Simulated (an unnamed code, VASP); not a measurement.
## La2O3 in VASP and in the unnamed code

```xyz
15
Lattice="7.3819 -1.8990 0.0000 7.3819 1.8990 0.0000 -1.6500 0.0000 9.0755" Properties=species:S:1:pos:R:3 pbc="T T T"
La    3.1486    0.0000    7.8200
La    8.5547    0.0000    4.4699
La    9.9651    0.0000    1.2555
La   -0.8533    0.0000    7.3694
La    4.5590    0.0000    4.6056
La   13.9670    0.0000    1.7061
O     1.9221    0.0000    5.6930
O     1.4191    0.0000    2.5987
O     6.6799    0.0000    5.9594
O     0.9888    0.0000    8.8473
O    12.1249    0.0000    0.2282
O    11.1916    0.0000    3.3824
O     6.4338    0.0000    3.1161
O    11.6946    0.0000    6.4768
O     7.3819    0.0000    0.0000
```

Alike in both runs: task electric field gradients; functional PBE; k mesh 6 × 6 × 3; occupations fermi-dirac, width 0.02 eV; no spin polarisation.

|  | VASP | unnamed code |
| --- | --- | --- |
| version | VASP 6.6.1 | unnamed code |
| potentials or method | VASP PAW PBE potentials, release 64 (La, O) | plane-wave PAW, scalar-relativistic |
| plane-wave cutoff (eV) | 520 | 420 |
| valence electrons in the cell | 120 | 120 |

The unnamed code gave:

```
gap on the k mesh at the Fermi level (eV)            : 3.43
pressure (GPa)                                       : 0.3
rms of the force components (eV/Å)                   : 0.010
size of Vzz on the site where it differs most (V/Å²) : 192.9
```

Q: Which values does VASP return?

A: gap on the k mesh at the Fermi level (eV): 3.45; pressure (GPa): 0.0; rms of the force components (eV/Å): 0.011; size of Vzz on the site where it differs most (V/Å²): 195.6.

Atom by atom the forces differ by 0.003 eV/Å (rms over components).

Spin-orbit coupling is off throughout.

Run times:

- unnamed code: 38 s of wall time on 1 thread of an Intel Xeon Platinum 8488C (Sapphire Rapids), started by `dft run input.yaml --threads 1 --pin off --max-ram 3072MiB --backend cpu --events-out ev --progress --plain --runs-dir out`.

Each time is that of a single run on a host shared with other jobs, which can slow it. A time includes anything else that the run computed. The unnamed code was a development build. These times show the scale of the cost.
